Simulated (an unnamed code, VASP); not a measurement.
**One calculation of As, two programs**

Contents of INCAR:

```
ALGO = Normal
EDIFF = 1E-6
ENCUT = 510
GGA = PS
GGA_COMPAT = F
ISIF = 2
ISMEAR = -1
LASPH = T
LCHARG = T
LELF = T
LREAL = F
LVHAR = T
LWAVE = F
NBANDS = 38
NELM = 120
PREC = Accurate
SIGMA = 0.05
```

KPOINTS

```
k-points
0
Gamma
  8 8 6
```

The input POSCAR:

```
As
1.0
    1.8250000000     -5.5000000000      0.0000000000
    1.8250000000      5.5000000000      0.0000000000
    0.0000000000      0.0000000000      4.4700000000
As
4
Direct
    0.3900000000      0.6100000000      0.5600000000
    0.8900000000      0.1100000000      0.9400000000
    0.6100000000      0.3900000000      0.4400000000
    0.1100000000      0.8900000000      0.0600000000
```

input.yaml

```yaml
crystal:
  lattice:
    - [1.825, -5.5, 0.0]
    - [1.825, 5.5, 0.0]
    - [0.0, 0.0, 4.47]
  atoms:
    - { symbol: As, position: [0.39, 0.61, 0.56] }
    - { symbol: As, position: [0.89, 0.11, 0.94] }
    - { symbol: As, position: [0.61, 0.39, 0.44] }
    - { symbol: As, position: [0.11, 0.89, 0.06] }
hamiltonian:
  xc: pbesol
  pseudopotentials: { kind: paw }
kpoints:
  mp_grid: { grid: [8, 8, 6] }
  band_path:
    path:
      - [[0.0, 0.0, 0.0], [0.2775258264, 0.2775258264, 0.0], [0.0, 0.5, 0.0], [0.0, 0.5, 0.5], [0.2775258264, 0.2775258264, 0.5], [0.0, 0.0, 0.5], [0.0, 0.0, 0.0], [-0.5, 0.5, 0.0], [-0.2775258264, 0.7224741736, 0.0], [-0.2775258264, 0.7224741736, 0.5], [-0.5, 0.5, 0.5], [-0.5, 0.5, 0.0]]
      - [[0.0, 0.0, 0.5], [-0.5, 0.5, 0.5]]
    npoints: 14
scf:
  occupations: { method: fermi_dirac, width: 0.05 }
  n_extra_bands: 10
output:
  forces: true
  stress: true
  eigenvalues: true
  fatbands: true
```

Alike in both runs: functional PBEsol; k mesh 8 × 8 × 6; occupations fermi-dirac, width 0.05 eV; no spin polarisation.

```csv
,VASP,unnamed code
version,VASP 6.6.1,unnamed code
potentials or method,"VASP PAW PBE potentials, release 64 (As_d)",unnamed-code PAW
plane-wave cutoff (eV),510,420
valence electrons in the cell,60,60
task,single point,band structure
```

VASP gave:

```
pressure (GPa)                                                : -0.2
traceless stress, the component that is largest in VASP (GPa) : -0.87
rms of the force components (eV/Å)                            : 0.064
```

Problem. Which values does the unnamed code return?

Solution. Pressure (GPa): -0.3; traceless stress, the component that is largest in VASP (GPa): -0.88; rms of the force components (eV/Å): 0.064.

VASP's potentials were made for PBE, not for PBEsol. Atom by atom the forces differ by 0.005 eV/Å (rms over components).

Time and hardware:

|  | VASP | unnamed code |
| --- | --- | --- |
| wall time | not given | 16 s |
| run on | 1 core | 2 threads |
| processor | AMD EPYC 9R45 (Zen 5) | Intel Xeon Platinum 8259CL (Skylake/Cascade Lake) |
| launch command | `mpirun -np 1 vasp_std > vasp.out` | `dft run input.yaml --threads 2 --pin off --max-ram 5632MiB --backend cpu --events-out ev --progress --plain --runs-dir out` |

Each run was timed once on a host shared with other jobs, which can slow it. A run may also have computed things that aren't shown. The unnamed code was a development build.
